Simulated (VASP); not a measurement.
Write the native input for VASP 6.6.1 that does the following.

| Quantity | Value |
| --- | --- |
| Task | single point |
| Functional | LDA |
| Potentials or basis | VASP PAW LDA potentials, release 64 (Ti_sv) |
| Cutoff | 500 eV |
| k mesh | 22 × 22 × 22 |
| Occupations | gaussian, width 0.15 eV |
| Spin | no spin polarisation |
| Dipole correction | no |
| Further INCAR settings | ALGO = Normal; EDIFF = 1e-06; NBANDS = 12 |

The structure of Ti lies in POSCAR:

```
Ti
1.0
    0.0000000000      2.2173159675      1.7587750254
    2.2173159675      0.0000000000      1.7587750254
    2.2173159675      2.2173159675      0.0000000000
Ti
1
Direct
    0.0000000000      0.0000000000      0.0000000000
```

One way to write it, as run:

INCAR

```
SYSTEM = Ti
PREC = Accurate
ENCUT = 500
EDIFF = 1E-6
ISMEAR = 0
SIGMA = 0.15
LREAL = .FALSE.
LASPH = .TRUE.
NELM = 120
ALGO = Normal
ISIF = 2
LWAVE = .FALSE.
LCHARG = .FALSE.
GGA = CA
NBANDS = 12
GGA_COMPAT = .FALSE.
```

KPOINTS

```
regular mesh
0
G
  22 22 22
  0 0 0
```

Potentials or basis: VASP PAW LDA potentials, release 64 (Ti_sv).

Run with:

```console
$ cat potpaw_LDA.64/Ti_sv/POTCAR > POTCAR
$ mpirun -np 1 vasp_std > vasp.out
```

It gave:

| Property | Result |
| --- | --- |
| Pressure | -8.7 GPa |
| Band gap on the k mesh | zero (bands 6 and 7 overlap by 1.55 eV) |

Caveat: the cell stands under tension.

It took 66 s on 1 thread of Intel(R) Xeon(R) Platinum 8559C (Emerald Rapids), with other jobs on the host, peak memory 0.25 GiB.
